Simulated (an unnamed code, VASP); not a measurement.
One calculation of BIr, two programs

File INCAR:

```
  PREC = Accurate
  ENCUT = 500
  EDIFF = 1E-7
  ISMEAR = -1
  SIGMA = 0.05
  LREAL = False
  LASPH = True
  NELM = 200
  ALGO = Normal
  ISIF = 3
  LWAVE = False
  LCHARG = False
  LMAXMIX = 4
  LDAU = True
  LDAUTYPE = 2
  LDAUL = -1 2
  LDAUU = 0 5
  LDAUJ = 0 0
  LDAUPRINT = 1
  GGA = CA
  IBRION = 2
  NSW = 60
  EDIFFG = -0.01
  GGA_COMPAT = False
  NELMIN = 4
```

Contents of KPOINTS:

```
Automatic mesh
0
Gamma
  10 10 10
```

Contents of POSCAR:

```
BIr
1.0
    2.7359300000      0.0000000000      0.0000000000
    0.0000000000      2.7359300000      0.0000000000
    0.0000000000      0.0000000000      2.7359300000
B Ir
1 1
Direct
    0.5000000000      0.5000000000      0.5000000000
    0.0000000000      0.0000000000      0.0000000000
```

The input input.yaml:

```yaml
crystal:
  lattice:
    - [2.73593, 0.0, 0.0]
    - [0.0, 2.73593, 0.0]
    - [0.0, 0.0, 2.73593]
  atoms:
    - { symbol: B, position: [0.5, 0.5, 0.5] }
    - { symbol: Ir, position: [0.0, 0.0, 0.0] }
hamiltonian:
  xc: lda
  pseudopotentials: { kind: paw }
  hubbard: { sites: [{ species: Ir, l: d, u_eff: 5.0 }] }
kpoints:
  mp_grid: { grid: [10, 10, 10] }
scf:
  occupations: { method: fermi_dirac, width: 0.05 }
output:
  forces: true
  stress: true
  eigenvalues: true
relax:
  f_tol: 0.01
  max_steps: 40
  cell: { stress_tol: 0.05 }
```

Alike in both runs: task relaxation of cell and atoms; functional LDA; k mesh 10 × 10 × 10; occupations fermi-dirac, width 0.05 eV; no spin polarisation; Hubbard terms Ir d U = 5.0 eV.

```csv
,VASP,unnamed code
version,VASP 6.6.1,unnamed code
potentials or method,"VASP PAW LDA potentials, release 64 (B, Ir)",unnamed-code PAW
plane-wave cutoff (eV),500,420
valence electrons in the cell,12,20
```

The unnamed code gave:

- gap on the k mesh at the Fermi level, each at its own relaxed structure (eV): none
- relaxed volume (Å³/atom): 9.86
- relaxed length of the cell vector where the two differ most in proportion (Å): 2.701

Task: Which values does VASP return?

Result: gap on the k mesh at the Fermi level, each at its own relaxed structure (eV): none; relaxed volume (Å³/atom): 9.30; relaxed length of the cell vector where the two differ most in proportion (Å): 2.649.

LDA's correlation is that of Perdew and Zunger in VASP and of Perdew and Wang (1992) in the unnamed code. The programs project onto different local orbitals, so the same U acts differently, and such runs can settle in different states. A gap of «none» marks a metal or a gap that the smearing closes. VASP's potentials hold 12 valence electrons a cell and the unnamed code's 20, so a difference there can come from the potentials and not from the codes.

Neither program's run includes spin-orbit coupling. Noted on the unnamed code's run: the plane-wave basis is chosen anew once the cell has moved, so the energies of steps on either side of that aren't comparable.

How long it took:

- unnamed code: 4.5 s of wall time on 2 threads of an Arm Neoverse V2, started by `dft run input.yaml --threads 2 --pin off --max-ram 5632MiB --backend cpu --events-out ev --progress --plain --runs-dir out`.

Each time is that of a single run on a shared host, so it is rough. The unnamed code's time covers its whole relaxation, of 5 steps. The unnamed code was a development build. These times show the scale of the cost.
